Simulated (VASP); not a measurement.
# ZrN (Fm-3m) in VASP: single point with LDA

Aim: the single point of ZrN with LDA.

Everything below comes from runs of VASP 6.6.1. Logs are shortened: lines on timing, memory, paths and dates and some standing lists are left out, and cuts for length are marked.

### 1 The cell of the first run

The structure is cubic, space group Fm-3m (No. 225). The conventional cell has a = 4.595 Å, b = 4.595 Å, c = 4.595 Å, α = 90.00°, β = 90.00°, γ = 90.00°. Within 3.0 Å of Zr (site symmetry m-3m) lie 6 N at 2.30 Å. N (site symmetry m-3m) has 6 Zr at 2.30 Å within 3.0 Å.

### 2 Single point, LDA

The input, INCAR:

```
ALGO = Normal
EDIFF = 1E-6
ENCUT = 600
GGA_COMPAT = False
ISIF = 2
ISMEAR = 1
LASPH = True
LCHARG = False
LREAL = Auto
LWAVE = False
NBANDS = 158
NELM = 120
PREC = Accurate
SIGMA = 0.1
```

The input, KPOINTS:

```
k-points
0
Gamma
  2 2 2
```

The input, POSCAR:

```
ZrN
1.0
   -4.5952483891      4.5952483891      4.5952483891
    4.5952483891     -4.5952483891      4.5952483891
    4.5952483891      4.5952483891     -4.5952483891
Zr N
16 16
Direct
    0.0000000000      0.0000000000      0.5000000000
    0.0000000000      0.2500000000      0.2500000000
    0.0000000000      0.5000000000      0.0000000000
    0.0000000000      0.7500000000      0.7500000000
    0.2500000000      0.0000000000      0.2500000000
    0.2500000000      0.2500000000      0.0000000000
    0.2500000000      0.5000000000      0.7500000000
    0.2500000000      0.7500000000      0.5000000000
    0.5000000000      0.0000000000      0.0000000000
    0.5000000000      0.2500000000      0.7500000000
    0.5000000000      0.5000000000      0.5000000000
    0.5000000000      0.7500000000      0.2500000000
    0.7500000000      0.0000000000      0.7500000000
    0.7500000000      0.2500000000      0.5000000000
    0.7500000000      0.5000000000      0.2500000000
    0.7500000000      0.7500000000      0.0000000000
    0.0000000000      0.0000000000      0.0000000000
    0.0000000000      0.2500000000      0.7500000000
    0.0000000000      0.5000000000      0.5000000000
    0.0000000000      0.7500000000      0.2500000000
    0.2500000000      0.0000000000      0.7500000000
    0.2500000000      0.2500000000      0.5000000000
    0.2500000000      0.5000000000      0.2500000000
    0.2500000000      0.7500000000      0.0000000000
    0.5000000000      0.0000000000      0.5000000000
    0.5000000000      0.2500000000      0.2500000000
    0.5000000000      0.5000000000      0.0000000000
    0.5000000000      0.7500000000      0.7500000000
    0.7500000000      0.0000000000      0.2500000000
    0.7500000000      0.2500000000      0.0000000000
    0.7500000000      0.5000000000      0.7500000000
    0.7500000000      0.7500000000      0.5000000000
```

Potentials or basis: VASP PAW LDA potentials, release 64 (Zr_sv, N).

Launch:

```
$ cat potpaw_LDA.64/Zr_sv/POTCAR potpaw_LDA.64/N/POTCAR > POTCAR
$ mpirun -np 1 vasp_std > vasp.out
```

OUTCAR:

```text
EDIFF = 1E-6
   ENCUT = 600
   ISIF = 2
   ISMEAR = 1
   LASPH = True
   LREAL = Auto
   NELM = 120
   PREC = Accurate

 ion  position               nearest neighbor table
   1  0.000  0.000  0.500-  18 2.30  20 2.30  21 2.30  22 2.30  29 2.30  32 2.30  10 3.25  13 3.25
                            14 3.25   2 3.25   4 3.25   5 3.25   6 3.25   7 3.25   8 3.25  16 3.25
   2  0.000  0.250  0.250-  17 2.30  19 2.30  22 2.30  23 2.30  29 2.30  30 2.30  11 3.25  14 3.25
                            15 3.25   1 3.25   3 3.25   5 3.25   6 3.25   7 3.25   8 3.25  13 3.25
   3  0.000  0.500  0.000-  18 2.30  20 2.30  23 2.30  24 2.30  30 2.30  31 2.30  12 3.25  15 3.25
                            16 3.25   2 3.25   4 3.25   5 3.25   6 3.25   7 3.25   8 3.25  14 3.25
   4  0.000  0.750  0.750-  17 2.30  19 2.30  21 2.30  24 2.30  31 2.30  32 2.30   9 3.25  13 3.25
                            16 3.25   1 3.25   3 3.25   5 3.25   6 3.25   7 3.25   8 3.25  15 3.25
   5  0.250  0.000  0.250-  17 2.30  20 2.30  22 2.30  24 2.30  25 2.30  26 2.30  11 3.25  12 3.25
                            14 3.25   1 3.25   2 3.25   6 3.25   8 3.25   9 3.25  10 3.25   4 3.25
   6  0.250  0.250  0.000-  17 2.30  18 2.30  21 2.30  23 2.30  26 2.30  27 2.30  11 3.25  12 3.25
                            15 3.25   2 3.25   3 3.25   5 3.25   7 3.25   9 3.25  10 3.25   1 3.25
   7  0.250  0.500  0.750-  18 2.30  19 2.30  22 2.30  24 2.30  27 2.30  28 2.30  11 3.25  12 3.25
                            16 3.25   3 3.25   4 3.25   6 3.25   8 3.25   9 3.25  10 3.25   2 3.25
   8  0.250  0.750  0.500-  19 2.30  20 2.30  21 2.30  23 2.30  25 2.30  28 2.30  11 3.25  12 3.25
                            13 3.25   1 3.25   4 3.25   5 3.25   7 3.25   9 3.25  10 3.25   3 3.25
   9  0.500  0.000  0.000-  21 2.30  24 2.30  26 2.30  28 2.30  29 2.30  30 2.30  14 3.25  15 3.25
[... 17 lines left out ...]
  19  0.000  0.500  0.500-   2 2.30   4 2.30   7 2.30   8 2.30  14 2.30  15 2.30
  20  0.000  0.750  0.250-   1 2.30   3 2.30   5 2.30   8 2.30  15 2.30  16 2.30
  21  0.250  0.000  0.750-   1 2.30   4 2.30   6 2.30   8 2.30   9 2.30  10 2.30
  22  0.250  0.250  0.500-   1 2.30   2 2.30   5 2.30   7 2.30  10 2.30  11 2.30
[... 8 lines left out ...]
  31  0.750  0.500  0.750-   3 2.30   4 2.30  10 2.30  11 2.30  14 2.30  16 2.30
  32  0.750  0.750  0.500-   1 2.30   4 2.30  11 2.30  12 2.30  13 2.30  15 2.30

  LATTYP: Found a body centered cubic cell.
 ALAT       =     9.1904967782

  Lattice vectors:

 A1 = (  -4.5952483891,   4.5952483891,   4.5952483891)
 A2 = (   4.5952483891,  -4.5952483891,   4.5952483891)
 A3 = (   4.5952483891,   4.5952483891,  -4.5952483891)

Analysis of symmetry for initial positions (statically):
=====================================================================
 Subroutine PRICEL returns following result:

  LATTYP: Found a face centered cubic cell.
 ALAT       =     4.5952483891

  Lattice vectors:

 A1 = (   2.2976241945,  -2.2976241945,   0.0000000000)
 A2 = (  -0.0000000000,  -2.2976241945,  -2.2976241945)
 A3 = (   2.2976241945,   0.0000000000,  -2.2976241945)

  16 primitive cells build up your supercell.

 Routine SETGRP: Setting up the symmetry group for a
 body centered cubic supercell.

 Subroutine GETGRP returns: Found 48 space group operations
 (whereof 48 operations were pure point group operations)
 out of a pool of 48 trial point group operations.

The static configuration has the point symmetry O_h .

Analysis of symmetry for dynamics (positions and initial velocities):
=====================================================================
 Subroutine PRICEL returns following result:

  LATTYP: Found a face centered cubic cell.
 ALAT       =     4.5952483891

  Lattice vectors:

 A1 = (   2.2976241945,  -2.2976241945,   0.0000000000)
 A2 = (  -0.0000000000,  -2.2976241945,  -2.2976241945)
 A3 = (   2.2976241945,   0.0000000000,  -2.2976241945)

  16 primitive cells build up your supercell.

 Routine SETGRP: Setting up the symmetry group for a
 body centered cubic supercell.

 Subroutine GETGRP returns: Found 48 space group operations
 (whereof 48 operations were pure point group operations)
 out of a pool of 48 trial point group operations.

The dynamic configuration has the point symmetry O_h .

 Subroutine INISYM returns: Found 48 space group operations
 (whereof 48 operations are pure point group operations),
 and found    16 'primitive' translations

----------------------------------------------------------------------------------------

                                     Primitive cell

  volume of cell :      24.2587

  direct lattice vectors                    reciprocal lattice vectors
     2.297624195 -2.297624195  0.000000000     0.217616093 -0.217616093  0.217616093
    -0.000000000 -2.297624195 -2.297624195    -0.217616093 -0.217616093 -0.217616093
     2.297624195  0.000000000 -2.297624195     0.217616093  0.217616093 -0.217616093

  length of vectors
     3.249331297  3.249331297  3.249331297     0.376922129  0.376922129  0.376922129

  position of ions in fractional coordinates (direct lattice)
     0.500000000  0.500000000  0.500000000
     0.000000000  1.000000000  1.000000000

  ion indices of the primitive-cell ions
   primitive index   ion index
                 1           1
                 2          29

----------------------------------------------------------------------------------------

 KPOINTS: k-points

Automatic generation of k-mesh.
 Grid dimensions read from file:
 generate k-points for:    2    2    2

 Generating k-lattice:

  Cartesian coordinates                     Fractional coordinates (reciprocal lattice)
     0.000000000  0.054404023  0.054404023     0.500000000  0.000000000  0.000000000
     0.054404023  0.000000000  0.054404023     0.000000000  0.500000000  0.000000000
     0.054404023  0.054404023  0.000000000     0.000000000  0.000000000  0.500000000

  Length of vectors
     0.076938907  0.076938907  0.076938907

  Shift w.r.t. Gamma in fractional coordinates (k-lattice)
     0.000000000  0.000000000  0.000000000

 Subroutine IBZKPT returns following result:
 ===========================================

 Found      3 irreducible k-points:

 Following reciprocal coordinates:
            Coordinates               Weight
  0.000000  0.000000  0.000000      1.000000
  0.500000  0.000000  0.000000      6.000000
  0.500000  0.500000  0.500000      1.000000
   k-points           NKPTS =      3   k-points in BZ     NKDIM =      3   number of bands    NBANDS=    158
   number of dos      NEDOS =    301   number of ions     NIONS =     32
   total plane-waves  NPLWV = 262144
   dimension x,y,z NGX =    64 NGY =   64 NGZ =   64
   dimension x,y,z NGXF=   128 NGYF=  128 NGZF=  128
   ions per type =              16  16
   NGX,Y,Z   is equivalent  to a cutoff of  13.37, 13.37, 13.37 a.u.
   NGXF,Y,Z  is equivalent  to a cutoff of  26.74, 26.74, 26.74 a.u.
 SYSTEM =  unknown system
   PREC   = accura    normal or accurate (medium, high low for compatibility)
   ISTART =      0    job   : 0-new  1-cont  2-samecut
   ICHARG =      2    charge: 1-file 2-atom 10-const
   ISPIN  =      1    spin polarized calculation?
   LNONCOLLINEAR =      F non collinear calculations
   LSORBIT =      F    spin-orbit coupling
   LASPH  =      T    aspherical Exc in radial PAW
   ENCUT  =  600.0 eV  44.10 Ry    6.64 a.u.  15.90 15.90 15.90*2*pi/ulx,y,z
   NELM   =    120;   NELMIN=  2; NELMDL= -5     # of ELM steps
   EDIFF  = 0.1E-05   stopping-criterion for ELM
   LREAL  =      T    real-space projection
   EDIFFG = 0.1E-04   stopping-criterion for IOM
   NSW    =      0    number of steps for IOM
   IBRION =     -1    ionic relax: 0-MD 1-quasi-New 2-CG
   NFREE  =      0    steps in history (QN), initial steepest desc. (CG)
   ISIF   =      2    stress and relaxation
   ISYM   =      2    0-nonsym 1-usesym 2-fastsym
   POTIM  = 0.5000    time-step for ionic-motion
   TEBEG  =    0.0;   TEEND  =   0.0 temperature during run
   PSTRESS=    0.0 pullay stress
   NELECT =     272.0000    total number of electrons
   NUPDOWN=      -1.0000    fix difference up-down
   EMIN   =  10.00;   EMAX   =-10.00  energy-range for DOS
   EFERMI =   0.00;   METHOD = LEGACY
   ISMEAR =     1;   SIGMA  =   0.10  broadening in eV -4-tet -1-fermi 0-gaus
   EFERMI_NEDOS =   21; number of points for ismear=-14 and -15
   IALGO  =     38    algorithm
   IMIX   =      4    mixing-type and parameters
     AMIX     =   0.40;   BMIX     =  1.00
     AMIX_MAG =   1.60;   BMIX_MAG =  1.00
  volume/ion in A,a.u.               =      12.13        81.85
  Fermi-wavevector in a.u.,A,eV,Ry     =   1.454126  2.747900 28.769294  2.114483
  Thomas-Fermi vector in A             =   2.571313
   LORBIT       =      0    0 simple, 1 ext, 2 COOP (PROOUT), +10 PAW based schemes
   GGA     = CA    functional components
   LHFCALC =     F    Hartree Fock is set to
   AEXX    =    0.0000 exact exchange contribution
   IVDW    =     0    specifies the selected vdW correction
   LEPSILON=     F    determine dielectric tensor
   LRPA    =     F    only Hartree local field effects (RPA)
 non-spin polarized calculation
 Methfessel and Paxton  Order N= 1 SIGMA  =   0.10
  energy-cutoff  :      600.00
  volume of cell :      388.14
 maximum number of plane-waves:     12950
 NGX is ok and might be reduce to    64

 number of electron     271.9999977 magnetization

 Free energy of the ion-electron system (eV)
  ---------------------------------------------------
  ext. energy  EPLUGINS =         0.00000000
  ---------------------------------------------------
  free energy    TOTEN  =      -357.40549459 eV

  energy without entropy =     -357.36134851  energy(sigma->0) =     -357.39077923

 E-fermi :  11.6810     XC(G=0): -12.7474

 val. band max:       11.6577124156   @ k =   0.5000   0.0000   0.0000
 cond. band min:      11.8039357323   @ k =   0.5000   0.0000   0.0000
 fundamental gap:      0.1462233167
 Fermi energy:        11.6809707373

 k-point     1 :       0.0000    0.0000    0.0000
  band No.  band energies     occupation
      1     -37.6600      2.00000
      2     -37.5193      2.00000
      3     -37.5193      2.00000
      4     -37.5193      2.00000
      5     -37.5193      2.00000
      6     -37.5193      2.00000
[... 442 lines left out ...]
    147      13.9745      0.00000
    148      13.9745      0.00000
 [bands above 148 left out]

------------------------ aborting loop because EDIFF is reached ----------------------------------------

  FORCE on cell =-STRESS in cart. coord.  units (eV):
  Direction    XX          YY          ZZ          XY          YZ          ZX
  --------------------------------------------------------------------------------------
  -------------------------------------------------------------------------------------
  Total      -26.1297870    -26.1297870    -26.1297870      0.0000000      0.0000000     -0.0000000
  in kB     -107.8597690   -107.8597690   -107.8597690      0.0000000      0.0000000     -0.0000000
  external PRESSURE =    -107.8597690 kB  Pullay stress =       0.0000000 kB

 VOLUME and BASIS-vectors are now :
 -----------------------------------------------------------------------------
  energy-cutoff  :      600.00
  volume of cell :      388.14
      direct lattice vectors                 reciprocal lattice vectors
    -4.595248389  4.595248389  4.595248389     0.000000000  0.108808046  0.108808046
     4.595248389 -4.595248389  4.595248389     0.108808046  0.000000000  0.108808046
     4.595248389  4.595248389 -4.595248389     0.108808046  0.108808046  0.000000000

 POSITION                                       TOTAL-FORCE (eV/Angst)
 -----------------------------------------------------------------------------------
      2.29762      2.29762     -2.29762         0.000000     -0.000000      0.000000
      2.29762      0.00000      0.00000        -0.000000      0.000000      0.000000
      2.29762     -2.29762      2.29762        -0.000000     -0.000000      0.000000
      6.89287      0.00000      0.00000        -0.000000      0.000000      0.000000
      0.00000      2.29762      0.00000        -0.000000      0.000000      0.000000
      0.00000      0.00000      2.29762        -0.000000      0.000000     -0.000000
[... 24 lines left out ...]
      2.29762      4.59525      2.29762         0.000000     -0.000000     -0.000000
      2.29762      2.29762      4.59525         0.000000     -0.000000      0.000000
 -----------------------------------------------------------------------------------
    total drift:                                0.000000      0.000000     -0.000000

  FREE ENERGIE OF THE ION-ELECTRON SYSTEM (eV)
  ---------------------------------------------------
  free  energy   TOTEN  =      -357.4054945936 eV

  energy  without entropy=     -357.3613485077  energy(sigma->0) =     -357.39077923
```

Wall time 12 min (1 thread of Oxide Virtual Turin-like, shared host); peak memory 0.46 GiB.

What came out:

| Property | Result |
| --- | --- |
| Free energy | -357.4055 eV |
| Pressure | -10.8 GPa |
| Band gap on the k mesh | zero (bands 136 and 137 overlap by 1.52 eV) |

Levels at points of the mesh, in eV from the Fermi level:
| k point | band 132 | band 133 | band 134 | band 135 | band 136 | band 137 |
| --- | --- | --- | --- | --- | --- | --- |
| (0.00, 0.00, 0.00) | -0.47 | -0.47 | -0.47 | 1.49 | 1.49 | 1.59 |
| (0.50, 0.00, 0.00) | -1.33 | -0.75 | -0.75 | -0.02 | -0.02 | -0.02 |
| (0.50, 0.50, 0.50) | -2.30 | -2.30 | -2.30 | 0.97 | 0.97 | 0.97 |

Caveat: the k points lie up to 0.48 Å⁻¹ apart, too coarse for converged energies and pressures of a metal.

The gap in the log of VASP goes by the Fermi energy; the results here count the filled bands.